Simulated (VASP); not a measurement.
Write the native input for VASP 6.6.1 that does the following.

* Task: single point
* Functional: PBE
* Potentials or basis: VASP PAW PBE potentials, release 64 (Ta_pv)
* Cutoff: 520 eV
* k mesh: 14 × 14 × 14
* Occupations: fermi-dirac, width 0.05 eV
* Spin: no spin polarisation
* Dipole correction: no
* Further INCAR settings: ALGO = Normal; EDIFF = 1e-06; NBANDS = 12

The structure of Ta lies in POSCAR:

```
Ta
1.0
    0.0000000000      2.1253060449      2.1253060449
    2.1253060449      0.0000000000      2.1253060449
    2.1253060449      2.1253060449      0.0000000000
Ta
1
Direct
    0.0000000000      0.0000000000      0.0000000000
```

This cell differs from its parent crystal: volume scaled by 1.02.

One way to write it, as run:

INCAR

```
PREC     = Accurate       # precision mode
ENCUT    = 520            # plane-wave cutoff, eV
EDIFF    = 1E-6           # SCF threshold, eV
ISMEAR   = -1             # smearing method
SIGMA    = 0.05           # smearing width, eV
LREAL    = F              # projectors in reciprocal space
LASPH    = T              # aspherical terms in the spheres
NELM     = 100            # most SCF steps
ALGO     = Normal         # electronic algorithm
ISIF     = 2              # what is computed and relaxed
LWAVE    = F              # write WAVECAR
LCHARG   = F              # write CHGCAR
GGA      = PE             # functional
NBANDS   = 12             # bands
```

KPOINTS

```
Automatic mesh
0
Gamma
  14 14 14
```

Potentials or basis: VASP PAW PBE potentials, release 64 (Ta_pv).

Launch:

```console
$ cat potpaw_PBE.64/Ta_pv/POTCAR > POTCAR
$ mpirun -np 1 vasp_std > vasp.out
```

It gave:

```yaml
Pressure: -3.6 GPa
```

Run time: 22 s on 1 thread of AMD EPYC 7R43 64-Core Processor (Zen 3), on a shared host, peak memory 0.12 GiB.
